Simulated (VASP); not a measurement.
Runs of VASP 6.6.1 on Ru. The structure is that of space group Fm-3m (No. 225), or close to it. The cells are those of the table. 

| task | cell | k mesh | gap on the mesh (eV) | pressure (GPa) | relaxed volume (Å³/atom) |
| --- | --- | --- | --- | --- | --- |
| single point | a = 2.662 Å, angles 120.0, 120.0, 90.0°, 1 atom | 8 × 8 × 8 | none | 0.0 | - |
| relaxation of cell and atoms | relaxed from a = 2.749 Å, angles 122.4, 122.4, 85.8°, 1 atom | 8 × 8 × 8 | none | -0.1 | 13.34 |
| relaxation of cell and atoms | relaxed from a = 2.662 Å, angles 60.0°, 1 atom | 20 × 20 × 20 | none | 0.0 | 13.38 |
| single point | a = 2.681 Å, angles 60.0°, 1 atom | 8 × 8 × 8 | none | -6.9 | - |
| single point | a = 2.749 Å, angles 122.4, 122.4, 85.8°, 1 atom | 10 × 10 × 10 | none | (a) | - |
| relaxation of cell and atoms | relaxed from a = 2.681 Å, angles 60.0°, 1 atom | 8 × 8 × 8 | none | -0.2 | 13.34 |
| single point | a = 2.665 Å, angles 60.0°, 1 atom | 20 × 20 × 20 | none | 0.0 | - |
| relaxation of cell and atoms | relaxed from a = 2.663 Å, angles 60.0°, 1 atom | 20 × 20 × 20 | none | 0.0 | 13.38 |
| single point | a = 2.663 Å, angles 60.0°, 1 atom | 8 × 8 × 8 | none | -0.3 | - |
| relaxation of cell and atoms | relaxed from a = 2.664 Å, angles 60.0°, 1 atom | 20 × 20 × 20 | none | 0.0 | 13.38 |

Alike in all rows: level PBEsol; potentials or basis VASP PAW PBE potentials, release 64 (Ru_pv); no spin polarisation; cutoff (eV) 500; smearing gaussian 0.1 eV.

Problem. Fill in the values left out.

Solution. (a) -14.5.

Caveats: some runs use coarse meshes; the PAW data sets were made with another functional, which shifts forces and pressure a little.

A k mesh can miss the band edges, and the runs leave out spin-orbit coupling on Ru.

A gap of «none» marks levels without a gap at the run's occupations.

Wall times: PBEsol single point (5 runs), 6.7 to 20 s each; PBEsol cell relaxation (5 runs), 16 to 47 s each. They ran on one MPI rank of Intel Xeon 6975P-C (Granite Rapids) or Intel Xeon Platinum 8375C (Ice Lake). Launch command: `mpirun -np 1 vasp_std > vasp.out`. This isn't a like-for-like benchmark. The hosts were shared with other jobs, which can slow a run.
